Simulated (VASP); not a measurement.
# ZnF2 (Pnma) in VASP: single point with LDA

Aim: the single point of ZnF2 with LDA.

All numbers are computed with VASP 6.6.1; they aren't measurements. Logs are shortened: lines on timing, memory, paths and dates and some standing lists are left out, and cuts for length are marked.

### 1 The cell of the first run

Symmetry: Pnma, No. 62, orthorhombic system. The conventional cell has a = 5.116 Å, b = 3.242 Å, c = 6.162 Å, α = 90.00°, β = 90.00°, γ = 90.00°. Within 2.6 Å of Zn (site symmetry m) lie 9 F at 2.00 to 2.52 Å. F (site symmetry m) has 4 Zn at 2.00 to 2.08 Å and 8 F at 2.38 to 2.70 Å within 2.8 Å. F (site symmetry m) has 5 Zn at 2.00 to 2.52 Å and 10 F at 2.38 to 2.79 Å within 2.8 Å.

### 2 Single point, LDA

File INCAR:

```
SYSTEM = ZnF2
  PREC = Accurate
  ENCUT = 600
  EDIFF = 1E-6
  ISMEAR = 0
  SIGMA = 0.01
  LREAL = .False.
  LASPH = .True.
  NELM = 120
  ALGO = Normal
  ISIF = 2
  LWAVE = .False.
  LCHARG = .False.
  NBANDS = 64
  GGA_COMPAT = .False.
```

File KPOINTS:

```
regular mesh
0
Gamma
  6 9 5
  0 0 0
```

File POSCAR:

```
ZnF2
1.0
    5.1157078431      0.0000000000      0.0000000000
    0.0000000000      3.2417239649      0.0000000000
    0.0000000000      0.0000000000      6.1624224311
Zn F
4 8
Direct
    0.2569573292      0.2500000000      0.1022348076
    0.7430426708      0.7500000000      0.8977651924
    0.2430426708      0.7500000000      0.6022348076
    0.7569573292      0.2500000000      0.3977651924
    0.8620763400      0.2500000000      0.0851934117
    0.1379236600      0.7500000000      0.9148065883
    0.6379236600      0.7500000000      0.5851934117
    0.3620763400      0.2500000000      0.4148065883
    0.4882567574      0.2500000000      0.8404538947
    0.5117432426      0.7500000000      0.1595461053
    0.0117432426      0.7500000000      0.3404538947
    0.9882567574      0.2500000000      0.6595461053
```

Potentials or basis: VASP PAW LDA potentials, release 64 (Zn, F).

The run is started by

```bash
$ cat potpaw_LDA.64/Zn/POTCAR potpaw_LDA.64/F/POTCAR > POTCAR
$ mpirun -np 1 vasp_std > vasp.out
```

OUTCAR:

```text
SYSTEM = ZnF2
   PREC = Accurate
   ENCUT = 600
   EDIFF = 1E-6
   ISMEAR = 0
   LREAL = .False.
   LASPH = .True.
   NELM = 120
   ISIF = 2

 ion  position               nearest neighbor table
   1  0.257  0.250  0.102-   8 2.00   9 2.00   5 2.02   6 2.08   6 2.08  10 2.11  10 2.11
   2  0.743  0.750  0.898-   7 2.00  10 2.00   6 2.02   5 2.08   5 2.08   9 2.11   9 2.11
   3  0.243  0.750  0.602-   6 2.00  11 2.00   7 2.02   8 2.08   8 2.08  12 2.11  12 2.11
   4  0.757  0.250  0.398-   5 2.00  12 2.00   8 2.02   7 2.08   7 2.08  11 2.11  11 2.11
   5  0.862  0.250  0.085-   4 2.00   1 2.02   2 2.08   2 2.08
   6  0.138  0.750  0.915-   3 2.00   2 2.02   1 2.08   1 2.08
   7  0.638  0.750  0.585-   2 2.00   3 2.02   4 2.08   4 2.08
   8  0.362  0.250  0.415-   1 2.00   4 2.02   3 2.08   3 2.08
   9  0.488  0.250  0.840-   1 2.00   2 2.11   2 2.11
  10  0.512  0.750  0.160-   2 2.00   1 2.11   1 2.11
  11  0.012  0.750  0.340-   3 2.00   4 2.11   4 2.11
  12  0.988  0.250  0.660-   4 2.00   3 2.11   3 2.11

  LATTYP: Found a simple orthorhombic cell.
 ALAT       =     3.2417239649
 B/A-ratio  =     1.5780824951
 C/A-ratio  =     1.9009707482

  Lattice vectors:

 A1 = (   0.0000000000,  -3.2417239649,   0.0000000000)
 A2 = (   5.1157078431,   0.0000000000,   0.0000000000)
 A3 = (   0.0000000000,   0.0000000000,   6.1624224311)

Analysis of symmetry for initial positions (statically):
=====================================================================
 Subroutine PRICEL returns:
 Original cell was already a primitive cell.

 Routine SETGRP: Setting up the symmetry group for a
 simple orthorhombic supercell.

 Subroutine GETGRP returns: Found  8 space group operations
 (whereof  2 operations were pure point group operations)
 out of a pool of  8 trial point group operations.

The static configuration has the point symmetry S_2 .
 The point group associated with its full space group is D_2h.

Analysis of symmetry for dynamics (positions and initial velocities):
=====================================================================
 Subroutine PRICEL returns:
 Original cell was already a primitive cell.

 Routine SETGRP: Setting up the symmetry group for a
 simple orthorhombic supercell.

 Subroutine GETGRP returns: Found  8 space group operations
 (whereof  2 operations were pure point group operations)
 out of a pool of  8 trial point group operations.

The dynamic configuration has the point symmetry S_2 .
 The point group associated with its full space group is D_2h.

 Subroutine INISYM returns: Found  8 space group operations
 (whereof  2 operations are pure point group operations),
 and found     1 'primitive' translations

----------------------------------------------------------------------------------------

                                     Primitive cell

  volume of cell :     102.1958

  direct lattice vectors                    reciprocal lattice vectors
     5.115707843  0.000000000  0.000000000     0.195476370  0.000000000  0.000000000
     0.000000000  3.241723965  0.000000000     0.000000000  0.308477838  0.000000000
     0.000000000  0.000000000  6.162422431     0.000000000  0.000000000  0.162273848

  length of vectors
     5.115707843  3.241723965  6.162422431     0.195476370  0.308477838  0.162273848

  position of ions in fractional coordinates (direct lattice)
     0.256957329  0.250000000  0.102234808
     0.743042671  0.750000000  0.897765192
     0.243042671  0.750000000  0.602234808
     0.756957329  0.250000000  0.397765192
     0.862076340  0.250000000  0.085193412
     0.137923660  0.750000000  0.914806588
     0.637923660  0.750000000  0.585193412
     0.362076340  0.250000000  0.414806588
     0.488256757  0.250000000  0.840453895
     0.511743243  0.750000000  0.159546105
     0.011743243  0.750000000  0.340453895
     0.988256757  0.250000000  0.659546105

  ion indices of the primitive-cell ions
   primitive index   ion index
                 1           1
                 2           2
                 3           3
                 4           4
                 5           5
                 6           6
                 7           7
                 8           8
                 9           9
                10          10
                11          11
                12          12

----------------------------------------------------------------------------------------

 KPOINTS: regular mesh

Automatic generation of k-mesh.
 Grid dimensions read from file:
 generate k-points for:    6    9    5

 Generating k-lattice:

  Cartesian coordinates                     Fractional coordinates (reciprocal lattice)
     0.032579395  0.000000000  0.000000000     0.166666667  0.000000000  0.000000000
     0.000000000  0.034275315  0.000000000     0.000000000  0.111111111  0.000000000
     0.000000000  0.000000000  0.032454770     0.000000000  0.000000000  0.200000000

  Length of vectors
     0.032579395  0.034275315  0.032454770

  Shift w.r.t. Gamma in fractional coordinates (k-lattice)
     0.000000000  0.000000000  0.000000000

 Subroutine IBZKPT returns following result:
 ===========================================

 Found     60 irreducible k-points:

 Following reciprocal coordinates:
            Coordinates               Weight
  0.000000  0.000000  0.000000      1.000000
  0.166667  0.000000  0.000000      2.000000
  0.333333  0.000000  0.000000      2.000000
  0.500000  0.000000  0.000000      1.000000
  0.000000  0.111111  0.000000      2.000000
  0.166667  0.111111  0.000000      4.000000
[... 16 lines left out ...]
  0.333333  0.000000  0.200000      4.000000
  0.500000  0.000000  0.200000      2.000000
 [... further k-points ...]
   k-points           NKPTS =     60   k-points in BZ     NKDIM =     60   number of bands    NBANDS=     64
   number of dos      NEDOS =    301   number of ions     NIONS =     12
   total plane-waves  NPLWV =  58800
   dimension x,y,z NGX =    42 NGY =   28 NGZ =   50
   dimension x,y,z NGXF=    84 NGYF=   56 NGZF=  100
   ions per type =               4   8
   NGX,Y,Z   is equivalent  to a cutoff of  13.65, 14.36, 13.49 a.u.
   NGXF,Y,Z  is equivalent  to a cutoff of  27.30, 28.72, 26.98 a.u.
 SYSTEM =  ZnF2
   PREC   = accura    normal or accurate (medium, high low for compatibility)
   ISTART =      0    job   : 0-new  1-cont  2-samecut
   ICHARG =      2    charge: 1-file 2-atom 10-const
   ISPIN  =      1    spin polarized calculation?
   LNONCOLLINEAR =      F non collinear calculations
   LSORBIT =      F    spin-orbit coupling
   LASPH  =      T    aspherical Exc in radial PAW
   ENCUT  =  600.0 eV  44.10 Ry    6.64 a.u.  10.22  6.47 12.31*2*pi/ulx,y,z
   NELM   =    120;   NELMIN=  2; NELMDL= -5     # of ELM steps
   EDIFF  = 0.1E-05   stopping-criterion for ELM
   LREAL  =      F    real-space projection
   EDIFFG = 0.1E-04   stopping-criterion for IOM
   NSW    =      0    number of steps for IOM
   IBRION =     -1    ionic relax: 0-MD 1-quasi-New 2-CG
   NFREE  =      0    steps in history (QN), initial steepest desc. (CG)
   ISIF   =      2    stress and relaxation
   ISYM   =      2    0-nonsym 1-usesym 2-fastsym
   POTIM  = 0.5000    time-step for ionic-motion
   TEBEG  =    0.0;   TEEND  =   0.0 temperature during run
   PSTRESS=    0.0 pullay stress
   NELECT =     104.0000    total number of electrons
   NUPDOWN=      -1.0000    fix difference up-down
   EMIN   =  10.00;   EMAX   =-10.00  energy-range for DOS
   EFERMI =   0.00;   METHOD = LEGACY
   ISMEAR =     0;   SIGMA  =   0.01  broadening in eV -4-tet -1-fermi 0-gaus
   EFERMI_NEDOS =   21; number of points for ismear=-14 and -15
   IALGO  =     38    algorithm
   IMIX   =      4    mixing-type and parameters
     AMIX     =   0.40;   BMIX     =  1.00
     AMIX_MAG =   1.60;   BMIX_MAG =  1.00
  volume/ion in A,a.u.               =       8.52        57.47
  Fermi-wavevector in a.u.,A,eV,Ry     =   1.646676  3.111767 36.892774  2.711542
  Thomas-Fermi vector in A             =   2.736264
   LORBIT       =      0    0 simple, 1 ext, 2 COOP (PROOUT), +10 PAW based schemes
   GGA     = CA    functional components
   LHFCALC =     F    Hartree Fock is set to
   AEXX    =    0.0000 exact exchange contribution
   IVDW    =     0    specifies the selected vdW correction
   LEPSILON=     F    determine dielectric tensor
   LRPA    =     F    only Hartree local field effects (RPA)
 non-spin polarized calculation
 Gauss-broadening in eV      SIGMA  =   0.01
  energy-cutoff  :      600.00
  volume of cell :      102.20
 maximum number of plane-waves:      3442
 NGX is ok and might be reduce to    42
   NGX = 21   NGY = 13   NGZ = 25

 number of electron     104.0000044 magnetization

 Free energy of the ion-electron system (eV)
  ---------------------------------------------------
  ext. energy  EPLUGINS =         0.00000000
  ---------------------------------------------------
  free energy    TOTEN  =       -51.97531227 eV

  energy without entropy =      -51.97531227  energy(sigma->0) =      -51.97531227

 E-fermi :   0.8275     XC(G=0): -13.0037

 val. band max:        0.7266216895   @ k =   0.0000   0.4444   0.0000
 cond. band min:       4.7311591575   @ k =   0.0000   0.0000   0.0000
 fundamental gap:      4.0045374681
 Fermi energy:         0.8274886140

 k-point     1 :       0.0000    0.0000    0.0000
  band No.  band energies     occupation
      1     -21.7129      2.00000
      2     -20.8731      2.00000
      3     -20.3901      2.00000
      4     -20.1390      2.00000
      5     -19.9976      2.00000
      6     -19.4687      2.00000
[... 56 lines left out ...]
     63      15.5372      0.00000
     64      15.5555      0.00000

 k-point     2 :       0.1667    0.0000    0.0000
  band No.  band energies     occupation
      1     -21.6544      2.00000
      2     -20.8799      2.00000
      3     -20.3990      2.00000
      4     -20.3577      2.00000
      5     -19.8188      2.00000
      6     -19.5348      2.00000
[... 56 lines left out ...]
     63      15.5031      0.00000
     64      15.6425      0.00000

 k-point     3 :       0.3333    0.0000    0.0000
  band No.  band energies     occupation
      1     -21.4874      2.00000
      2     -20.9880      2.00000
      3     -20.5177      2.00000
      4     -20.4341      2.00000
      5     -19.6924      2.00000
      6     -19.6134      2.00000
[... 1396 lines left out ...]
     63      15.5535      0.00000
     64      15.5775      0.00000

 k-point    24 :       0.5000    0.0000    0.2000
  band No.  band energies     occupation
      1     -21.2028      2.00000
      2     -21.2028      2.00000
      3     -20.5768      2.00000
      4     -20.5768      2.00000
      5     -19.5878      2.00000
      6     -19.5878      2.00000
[... 56 lines left out ...]
     63      15.3469      0.00000
     64      15.3469      0.00000

 [... further k-points ...]

------------------------ aborting loop because EDIFF is reached ----------------------------------------

  FORCE on cell =-STRESS in cart. coord.  units (eV):
  Direction    XX          YY          ZZ          XY          YZ          ZX
  --------------------------------------------------------------------------------------
  -------------------------------------------------------------------------------------
  Total       10.3890655     10.2281409     10.4021385     -0.0000000      0.0000000      0.0000000
  in kB      162.8747768    160.3518786    163.0797296     -0.0000000      0.0000000      0.0000000
  external PRESSURE =     162.1021283 kB  Pullay stress =       0.0000000 kB

 VOLUME and BASIS-vectors are now :
 -----------------------------------------------------------------------------
  energy-cutoff  :      600.00
  volume of cell :      102.20
      direct lattice vectors                 reciprocal lattice vectors
     5.115707843  0.000000000  0.000000000     0.195476370  0.000000000  0.000000000
     0.000000000  3.241723965  0.000000000     0.000000000  0.308477838  0.000000000
     0.000000000  0.000000000  6.162422431     0.000000000  0.000000000  0.162273848

 POSITION                                       TOTAL-FORCE (eV/Angst)
 -----------------------------------------------------------------------------------
      1.31452      0.81043      0.63001        -0.030766      0.000000      0.033346
      3.80119      2.43129      5.53241         0.030766      0.000000     -0.033346
      1.24334      2.43129      3.71123         0.030766      0.000000      0.033346
      3.87237      0.81043      2.45120        -0.030766      0.000000     -0.033346
      4.41013      0.81043      0.52500        -0.014607     -0.000000     -0.012243
      0.70558      2.43129      5.63742         0.014607      0.000000      0.012243
      3.26343      2.43129      3.60621         0.014607      0.000000     -0.012243
      1.85228      0.81043      2.55621        -0.014607      0.000000      0.012243
      2.49778      0.81043      5.17923        -0.004777     -0.000000     -0.062098
      2.61793      2.43129      0.98319         0.004777      0.000000      0.062098
      0.06007      2.43129      2.09802         0.004777      0.000000     -0.062098
      5.05563      0.81043      4.06440        -0.004777      0.000000      0.062098
 -----------------------------------------------------------------------------------
    total drift:                                0.000000     -0.000000     -0.000000

  FREE ENERGIE OF THE ION-ELECTRON SYSTEM (eV)
  ---------------------------------------------------
  free  energy   TOTEN  =       -51.9753122651 eV

  energy  without entropy=      -51.9753122651  energy(sigma->0) =      -51.97531227
```

Run time: 7.4 min. Hardware: 1 thread of AMD EPYC 7R13 (Zen 3), shared host; peak memory 0.39 GiB.

What came out:

- Free energy: -51.9753 eV
- Pressure: 16.2 GPa
- Largest force: 0.062 eV/Å
- Band gap on the k mesh: 4.00 eV (least direct gap 4.04 eV)

Forces in eV/Å, atoms in the order of the input:
```
Zn  -0.031  0.000  0.033
Zn   0.031  0.000 -0.033
Zn   0.031  0.000  0.033
Zn  -0.031  0.000 -0.033
F   -0.015  0.000 -0.012
F    0.015  0.000  0.012
F    0.015  0.000 -0.012
F   -0.015  0.000  0.012
F   -0.005  0.000 -0.062
F    0.005  0.000  0.062
F    0.005  0.000 -0.062
F   -0.005  0.000  0.062
```

Caveat: the cell stands under pressure; an odd mesh through Γ misses points on the zone boundary, where band edges can lie.
